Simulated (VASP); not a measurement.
Wanted: the native input for a VASP 6.6.1 run.

| Property | Result |
| --- | --- |
| Task | single point |
| Functional | PBEsol |
| Potentials or basis | VASP PAW PBE potentials, release 64 (Ta_pv, N) |
| Cutoff | 520 eV |
| k mesh | 9 × 9 × 13 |
| Occupations | methfessel-paxton, width 0.1 eV |
| Spin | no spin polarisation |
| Dipole correction | no |
| Further INCAR settings | ALGO = Normal; EDIFF = 1e-06; NBANDS = 33 |

The structure of TaN lies in POSCAR:

```
TaN
1.0
    5.1783381797     -0.0000000287      0.0000000000
   -2.5891690650      4.4845724273      0.0000000000
    0.0000000000      0.0000000000      2.8958793266
Ta N
3 3
Direct
    0.0000000000      0.0000000000      0.0000000000
    0.3333333333      0.6666666667      0.5000000000
    0.6666666667      0.3333333333      0.5000000000
    0.3934141388      0.0000000000      0.0000000000
    0.6065858612      0.6065858612      0.0000000000
    0.0000000000      0.3934141388      0.0000000000
```

One way to write it, as run:

INCAR

```
SYSTEM = TaN
ALGO = Normal
EDIFF = 1E-6
ENCUT = 520
GGA = PS
ISIF = 2
ISMEAR = 1
LASPH = .True.
LCHARG = .True.
LELF = .True.
LREAL = .False.
LVHAR = .True.
LWAVE = .False.
NBANDS = 33
NELM = 100
PREC = Accurate
SIGMA = 0.1
```

KPOINTS

```
k-points
0
Gamma
  9 9 13
  0 0 0
```

Potentials or basis: VASP PAW PBE potentials, release 64 (Ta_pv, N).

The run is started by

```bash
$ cat potpaw_PBE.64/Ta_pv/POTCAR potpaw_PBE.64/N/POTCAR > POTCAR
$ mpirun -np 1 vasp_std > vasp.out
```

It gave:

```json
{
 "Pressure": "1.0 GPa",
 "Largest force": "0.006 eV/Å",
 "Band gap on the k mesh": "zero (bands 24 and 25 overlap by 3.16 eV)"
}
```

Caveat: the PAW data sets were made with another functional, which shifts forces and pressure a little; spin-orbit coupling is left out, which moves the levels of the heavy elements.

Wall time 4 min on 1 thread of Oxide Virtual Turin-like Processor (shared host), peak memory 0.25 GiB.
